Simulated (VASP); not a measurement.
Input of a VASP 6.6.1 run:

Contents of INCAR:

```
PREC = Accurate
ENCUT = 600
EDIFF = 1E-6
ISMEAR = 0
SIGMA = 0.1
LREAL = False
LASPH = True
NELM = 60
ALGO = Normal
ISIF = 3
LWAVE = False
LCHARG = False
GGA = PE
IBRION = 2
NSW = 100
EDIFFG = -0.01
```

File KPOINTS:

```
regular mesh
0
Gamma
  12 12 10
```

Contents of POSCAR:

```
BaTa3O2
1.0
    5.6438431600      0.0000000000      0.0000000000
   -2.8219215800      4.8877115500      0.0000000000
    0.0000000000      0.0000000000      3.6428802100
Ba Ta O
1 3 2
Direct
    0.0000000000      0.0000000000      0.0000000000
    0.5000000000      0.0000000000      0.5000000000
    0.5000000000      0.5000000000      0.5000000000
    0.0000000000      0.5000000000      0.5000000000
    0.3333333300      0.6666666700      0.0000000000
    0.6666666700      0.3333333300      0.0000000000
```

Potentials or basis: VASP PAW PBE potentials, release 64 (Ba_sv, Ta_pv, O).

Command:

```sh
$ cat potpaw_PBE.64/Ba_sv/POTCAR potpaw_PBE.64/Ta_pv/POTCAR potpaw_PBE.64/O/POTCAR > POTCAR
$ mpirun -np 1 vasp_std > vasp.out
```

**Question.** What does it give for the band gap on the k mesh?

**Answer.** Zero (an odd number of electrons rules out a gap without spin polarisation).

**Question.** Estimate the space group after relaxing (to 0.1 Å).

**Answer.** P6/mmm (No. 191).

**Question.** Predict the relaxed volume.

**Answer.** 16.55 Å³/atom.

**Question.** Predict the relaxed cell.

**Answer.** a = 5.559 Å, b = 5.559 Å, c = 3.709 Å, α = 90.00°, β = 90.00°, γ = 120.00°.

Step by step:
```
step  energy change (eV)  largest force (eV/Å)  pressure (GPa)  volume (Å³)
   1              0.0000                0.0000           -2.13       100.49
   2             -0.0091                0.0000            1.89        97.28
   3             -0.0160                0.0000            0.24        98.52
   4             -0.0186                0.0000            0.21        98.66
   5             -0.0224                0.0000            0.18        99.05
   6             -0.0225                0.0000            0.17        99.12
   7             -0.0225                0.0000            0.19        99.14
   8             -0.0223                0.0000           -0.36        99.59
   9             -0.0226                0.0000            0.00        99.29
```

Caveat: spin-orbit coupling is left out, which moves the levels of the heavy elements.

Cost: the PBE cell relaxation behind this (6 atoms in its input) needed 58 min of wall time on one MPI rank of Intel Xeon 8259CL. The host was shared with other jobs, which can slow a run.
